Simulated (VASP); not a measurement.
# ZnSn2N2 (P-4m2) in VASP: relaxation of cell and atoms with r2SCAN+D4

Aim: the relaxation of cell and atoms of ZnSn2N2 with r2SCAN+D4.

Program: VASP 6.6.1. These are calculated values, not measurements. Logs are shortened: lines on timing, memory, paths and dates and some standing lists are left out, and cuts for length are marked.

## (1) The cell of the first run

The structure is tetragonal, space group P-4m2 (No. 115). Conventional cell: a = 3.352 Å, b = 3.352 Å, c = 8.064 Å, α = 90.00°, β = 90.00°, γ = 90.00°. Zn (site symmetry -4m2) has 4 N at 2.05 Å within 2.7 Å. Sn (site symmetry 2mm) has 2 N at 2.12 Å within 2.8 Å. N (site symmetry 2mm) has 2 Zn at 2.05 Å and 2 Sn at 2.12 Å within 2.7 Å.

## (2) Relaxation of cell and atoms, r2SCAN+D4

File POSCAR:

```
ZnSn2N2
1.0
    3.3523260000      0.0000000000      0.0000000000
    0.0000000000      3.3523260000      0.0000000000
    0.0000000000      0.0000000000      8.0642090000
Zn Sn N
1 2 2
Direct
    0.0000000000      0.0000000000      0.0000000000
    0.5000000000      0.5000000000      0.6941730000
    0.5000000000      0.5000000000      0.3058270000
    0.5000000000      0.0000000000      0.1458100000
    0.0000000000      0.5000000000      0.8541900000
```

File INCAR.step1:

```
ALGO = Normal
EDIFF = 1E-4
ENCUT = 600
GGA = PE
ISMEAR = -1
LASPH = True
LCHARG = False
LREAL = False
LWAVE = True
NELM = 60
PREC = Accurate
SIGMA = 0.05
```

File INCAR.step2:

```
ALGO = Normal
EDIFF = 1E-7
EDIFFG = -0.05
ENCUT = 600
IBRION = 2
ISIF = 3
ISMEAR = -1
ISTART = 1
IVDW = 13
LASPH = True
LCHARG = False
LMIXTAU = True
LREAL = False
LWAVE = False
METAGGA = R2SCAN
NELM = 60
NSW = 80
PREC = Accurate
SIGMA = 0.05
VDW_A1 = 0.51559235
VDW_A2 = 5.77342911
VDW_S6 = 1.0
VDW_S8 = 0.6018749
```

File KPOINTS:

```
k-points
0
Gamma
  7 7 3
```

Potentials or basis: VASP PAW PBE potentials, release 64 (Zn, Sn_d, N).

Started as:

```sh
$ cat potpaw_PBE.64/Zn/POTCAR potpaw_PBE.64/Sn_d/POTCAR potpaw_PBE.64/N/POTCAR > POTCAR
$ cp INCAR.step1 INCAR
$ mpirun -np 1 vasp_std > vasp.out
$ cp INCAR.step2 INCAR
$ mpirun -np 1 vasp_std > vasp.out
```

OUTCAR:

```text
EDIFF = 1E-7
   EDIFFG = -0.05
   ENCUT = 600
   IBRION = 2
   ISIF = 3
   ISMEAR = -1
   ISTART = 1
   IVDW = 13
   LASPH = True
   LREAL = False
   METAGGA = R2SCAN
   NELM = 60
   NSW = 80
   PREC = Accurate

 ion  position               nearest neighbor table
   1  0.000  0.000  0.000-   4 2.05   5 2.05   5 2.05   4 2.05
   2  0.500  0.500  0.694-   5 2.12   5 2.12   3 3.13
   3  0.500  0.500  0.306-   4 2.12   4 2.12   2 3.13
   4  0.500  0.000  0.146-   1 2.05   1 2.05   3 2.12   3 2.12
   5  0.000  0.500  0.854-   1 2.05   1 2.05   2 2.12   2 2.12

  LATTYP: Found a simple tetragonal cell.
 ALAT       =     3.3523260000
 C/A-ratio  =     2.4055563212

  Lattice vectors:

 A1 = (   3.3523260000,   0.0000000000,   0.0000000000)
 A2 = (   0.0000000000,   3.3523260000,   0.0000000000)
 A3 = (   0.0000000000,   0.0000000000,   8.0642090000)

Analysis of symmetry for initial positions (statically):
=====================================================================
 Subroutine PRICEL returns:
 Original cell was already a primitive cell.

 Routine SETGRP: Setting up the symmetry group for a
 simple tetragonal supercell.

 Subroutine GETGRP returns: Found  8 space group operations
 (whereof  8 operations were pure point group operations)
 out of a pool of 16 trial point group operations.

The static configuration has the point symmetry D_2d.

Analysis of symmetry for dynamics (positions and initial velocities):
=====================================================================
 Subroutine PRICEL returns:
 Original cell was already a primitive cell.

 Routine SETGRP: Setting up the symmetry group for a
 simple tetragonal supercell.

 Subroutine GETGRP returns: Found  8 space group operations
 (whereof  8 operations were pure point group operations)
 out of a pool of 16 trial point group operations.

The dynamic configuration has the point symmetry D_2d.

 Subroutine INISYM returns: Found  8 space group operations
 (whereof  8 operations are pure point group operations),
 and found     1 'primitive' translations

----------------------------------------------------------------------------------------

                                     Primitive cell

  volume of cell :      90.6263

  direct lattice vectors                    reciprocal lattice vectors
     3.352326000  0.000000000  0.000000000     0.298300344  0.000000000  0.000000000
     0.000000000  3.352326000  0.000000000     0.000000000  0.298300344  0.000000000
     0.000000000  0.000000000  8.064209000     0.000000000  0.000000000  0.124004723

  length of vectors
     3.352326000  3.352326000  8.064209000     0.298300344  0.298300344  0.124004723

  position of ions in fractional coordinates (direct lattice)
     0.000000000  0.000000000  0.000000000
     0.500000000  0.500000000  0.694173000
     0.500000000  0.500000000  0.305827000
     0.500000000  0.000000000  0.145810000
     0.000000000  0.500000000  0.854190000

  ion indices of the primitive-cell ions
   primitive index   ion index
                 1           1
                 2           2
                 3           3
                 4           4
                 5           5

----------------------------------------------------------------------------------------

 KPOINTS: k-points

Automatic generation of k-mesh.
 Grid dimensions read from file:
 generate k-points for:    7    7    3

 Generating k-lattice:

  Cartesian coordinates                     Fractional coordinates (reciprocal lattice)
     0.042614335  0.000000000  0.000000000     0.142857143  0.000000000  0.000000000
     0.000000000  0.042614335  0.000000000     0.000000000  0.142857143  0.000000000
     0.000000000  0.000000000  0.041334908     0.000000000  0.000000000  0.333333333

  Length of vectors
     0.042614335  0.042614335  0.041334908

  Shift w.r.t. Gamma in fractional coordinates (k-lattice)
     0.000000000  0.000000000  0.000000000

 Subroutine IBZKPT returns following result:
 ===========================================

 Found     20 irreducible k-points:

 Following reciprocal coordinates:
            Coordinates               Weight
  0.000000  0.000000  0.000000      1.000000
  0.142857  0.000000  0.000000      4.000000
  0.285714  0.000000  0.000000      4.000000
  0.428571  0.000000  0.000000      4.000000
  0.142857  0.142857  0.000000      4.000000
  0.285714  0.142857  0.000000      8.000000
[... 12 lines left out ...]
  0.428571  0.285714  0.333333     16.000000
  0.428571  0.428571  0.333333      8.000000
   k-points           NKPTS =     20   k-points in BZ     NKDIM =     20   number of bands    NBANDS=     30
   number of dos      NEDOS =    301   number of ions     NIONS =      5
   total plane-waves  NPLWV =  50176
   dimension x,y,z NGX =    28 NGY =   28 NGZ =   64
   dimension x,y,z NGXF=    56 NGYF=   56 NGZF=  128
   ions per type =               1   2   2
   NGX,Y,Z   is equivalent  to a cutoff of  13.89, 13.89, 13.19 a.u.
   NGXF,Y,Z  is equivalent  to a cutoff of  27.77, 27.77, 26.39 a.u.
 SYSTEM =  unknown system
   PREC   = accura    normal or accurate (medium, high low for compatibility)
   ISTART =      1    job   : 0-new  1-cont  2-samecut
   ICHARG =      0    charge: 1-file 2-atom 10-const
   ISPIN  =      1    spin polarized calculation?
   LNONCOLLINEAR =      F non collinear calculations
   LSORBIT =      F    spin-orbit coupling
   LASPH  =      T    aspherical Exc in radial PAW
   ENCUT  =  600.0 eV  44.10 Ry    6.64 a.u.   6.70  6.70 16.11*2*pi/ulx,y,z
   NELM   =     60;   NELMIN=  2; NELMDL=  0     # of ELM steps
   EDIFF  = 0.1E-06   stopping-criterion for ELM
   LREAL  =      F    real-space projection
   EDIFFG = -.5E-01   stopping-criterion for IOM
   NSW    =     80    number of steps for IOM
   IBRION =      2    ionic relax: 0-MD 1-quasi-New 2-CG
   NFREE  =      1    steps in history (QN), initial steepest desc. (CG)
   ISIF   =      3    stress and relaxation
   ISYM   =      2    0-nonsym 1-usesym 2-fastsym
   POTIM  = 0.5000    time-step for ionic-motion
   TEBEG  =    0.0;   TEEND  =   0.0 temperature during run
   PSTRESS=    0.0 pullay stress
   NELECT =      50.0000    total number of electrons
   NUPDOWN=      -1.0000    fix difference up-down
   EMIN   =  10.00;   EMAX   =-10.00  energy-range for DOS
   EFERMI =   0.00;   METHOD = LEGACY
   ISMEAR =    -1;   SIGMA  =   0.05  broadening in eV -4-tet -1-fermi 0-gaus
   EFERMI_NEDOS =   21; number of points for ismear=-14 and -15
   IALGO  =     38    algorithm
   IMIX   =      4    mixing-type and parameters
     AMIX     =   0.40;   BMIX     =  1.00
     AMIX_MAG =   1.60;   BMIX_MAG =  1.00
  volume/ion in A,a.u.               =      18.13       122.32
  Fermi-wavevector in a.u.,A,eV,Ry     =   1.342703  2.537341 24.529295  1.802852
  Thomas-Fermi vector in A             =   2.470836
   LORBIT       =      0    0 simple, 1 ext, 2 COOP (PROOUT), +10 PAW based schemes
   METAGGA = R2SCAN    functional components
   LHFCALC =     F    Hartree Fock is set to
   AEXX    =    0.0000 exact exchange contribution
   IVDW    =    13    specifies the selected vdW correction
   LEPSILON=     F    determine dielectric tensor
   LRPA    =     F    only Hartree local field effects (RPA)
 conjugate gradient relaxation of ions
 non-spin polarized calculation
  energy-cutoff  :      600.00
  volume of cell :       90.63
 maximum number of plane-waves:      3044
 NGX is ok and might be reduce to    28

--------------------------------------- Ionic step        1  -------------------------------------------

 number of electron      50.0000010 magnetization

 Free energy of the ion-electron system (eV)
  ---------------------------------------------------
  ext. energy  EPLUGINS =         0.00000000
  ---------------------------------------------------
  free energy    TOTEN  =       -75.78545833 eV

  energy without entropy =      -75.77359934  energy(sigma->0) =      -75.77952883

------------------------ aborting loop because EDIFF is reached ----------------------------------------

  DFT-D4 for vdW energy calculation

  Edisp (eV):   -0.54438

  FORCE on cell =-STRESS in cart. coord.  units (eV):
  Direction    XX          YY          ZZ          XY          YZ          ZX
  --------------------------------------------------------------------------------------
  -------------------------------------------------------------------------------------
  Total      -2.43518    -2.43518    -2.59062     0.00000    -0.00000     0.00000
  in kB     -43.05147   -43.05147   -45.79947     0.00000    -0.00000     0.00000
  external pressure =      -43.97 kB  Pullay stress =        0.00 kB

 VOLUME and BASIS-vectors are now :
 -----------------------------------------------------------------------------
  energy-cutoff  :      600.00
  volume of cell :       90.63
      direct lattice vectors                 reciprocal lattice vectors
     3.352326000  0.000000000  0.000000000     0.298300344  0.000000000  0.000000000
     0.000000000  3.352326000  0.000000000     0.000000000  0.298300344  0.000000000
     0.000000000  0.000000000  8.064209000     0.000000000  0.000000000  0.124004723
[... 216 lines left out ...]
 POSITION                                       TOTAL-FORCE (eV/Angst)
 -----------------------------------------------------------------------------------
      0.00000      0.00000      0.00000        -0.000000      0.000000      0.000000
      1.65057      1.65057      5.50248         0.000000     -0.000000     -0.037536
      1.65057      1.65057      2.43211        -0.000000      0.000000      0.037536
      1.65057      0.00000      1.15564        -0.000000      0.000000      0.061897
     -0.00000      1.65057      6.77895         0.000000     -0.000000     -0.061897
 -----------------------------------------------------------------------------------
    total drift:                                0.000000      0.000000      0.000000

  FREE ENERGIE OF THE ION-ELECTRON SYSTEM (eV)
  ---------------------------------------------------
  free  energy   TOTEN  =       -76.3888357542 eV

  energy  without entropy=      -76.3773193043  energy(sigma->0) =      -76.38307753

--------------------------------------- Ionic step        7  -------------------------------------------

 number of electron      50.0000026 magnetization

 Free energy of the ion-electron system (eV)
  ---------------------------------------------------
  ext. energy  EPLUGINS =         0.00000000
  ---------------------------------------------------
  free energy    TOTEN  =       -75.81971463 eV

  energy without entropy =      -75.80794423  energy(sigma->0) =      -75.81382943

 E-fermi :   5.8987     XC(G=0): -11.2295

 val. band max:        5.8531670439   @ k =   0.2857   0.1429   0.3333
 cond. band min:       5.9042079105   @ k =   0.1429   0.1429   0.0000
 fundamental gap:      0.0510408666
 Fermi energy:         5.8986632134

 k-point     1 :       0.0000    0.0000    0.0000
  band No.  band energies     occupation
      1     -16.4376      2.00000
      2     -16.4331      2.00000
      3     -16.2673      2.00000
      4     -16.1956      2.00000
      5     -16.1956      2.00000
      6     -16.0990      2.00000
[... 675 lines left out ...]
 POSITION                                       TOTAL-FORCE (eV/Angst)
 -----------------------------------------------------------------------------------
      0.00000      0.00000      0.00000         0.000000      0.000000      0.000000
      1.65072      1.65072      5.48264        -0.000000      0.000000      0.018378
      1.65072      1.65072      2.43765         0.000000     -0.000000     -0.018378
      1.65072      3.30143      1.16188        -0.000000      0.000000      0.021010
     -0.00000      1.65072      6.75841         0.000000     -0.000000     -0.021010
 -----------------------------------------------------------------------------------
    total drift:                                0.000000      0.000000     -0.000000

  FREE ENERGIE OF THE ION-ELECTRON SYSTEM (eV)
  ---------------------------------------------------
  free  energy   TOTEN  =       -76.3897650507 eV

  energy  without entropy=      -76.3779946581  energy(sigma->0) =      -76.38387985

 reached required accuracy - stopping structural energy minimisation
```

Run time: 13 min. Hardware: 1 thread of Intel Xeon Platinum 8488C (Sapphire Rapids), shared host; peak memory 0.26 GiB.

Results:

```
Free energy                           : -76.3898 eV
Relaxed volume                        : 17.27 Å³/atom
Relaxed cell                          : a = 3.301 Å, b = 3.301 Å, c = 7.920 Å, α = 90.00°, β = 90.00°, γ = 90.00°
Space group after relaxing (to 0.1 Å) : P-4m2 (No. 115)
Energy gained by relaxing             : 12.0 meV/atom
Ionic steps                           : 7
Pressure after relaxing               : -0.1 GPa
Largest force after relaxing          : 0.021 eV/Å
Band gap on the k mesh                : zero (bands 25 and 26 overlap by 1.44 eV)
Dispersion energy per atom            : -0.114 eV
```

Forces on the atoms (eV/Å):
```
Zn   0.000  0.000  0.000
Sn   0.000  0.000  0.018
Sn   0.000  0.000 -0.018
N    0.000  0.000  0.021
N    0.000  0.000 -0.021
```

The path:
```tsv
step	energy change (eV)	largest force (eV/Å)	pressure (GPa)	volume (Å³)
1	0.0000	0.3439	-4.40	90.63
2	-0.0114	0.8304	4.04	84.26
3	-0.0537	0.2495	-0.24	87.14
4	-0.0583	0.0676	-0.02	86.56
5	-0.0583	0.0757	0.00	86.51
6	-0.0590	0.0619	-0.04	86.47
7	-0.0599	0.0210	-0.15	86.33
```

Final structure:
```
Zn Sn N
1.0
     3.30143    0.00000    0.00000
     0.00000    3.30143    0.00000
     0.00000    0.00000    7.92029
Zn Sn N
1 2 2
Direct
  0.00000 0.00000 0.00000
  0.50000 0.50000 0.69223
  0.50000 0.50000 0.30777
  0.50000 0.00000 0.14670
  0.00000 0.50000 0.85330
```

Caveat: the PAW data sets were made with another functional, which shifts forces and pressure a little; spin-orbit coupling is left out, which moves the levels of the heavy elements; the relaxation stopped at a loose force limit of 0.05 eV/Å, so its end isn't a converged minimum.

The gap in the log of VASP goes by the Fermi energy; the results here count the filled bands.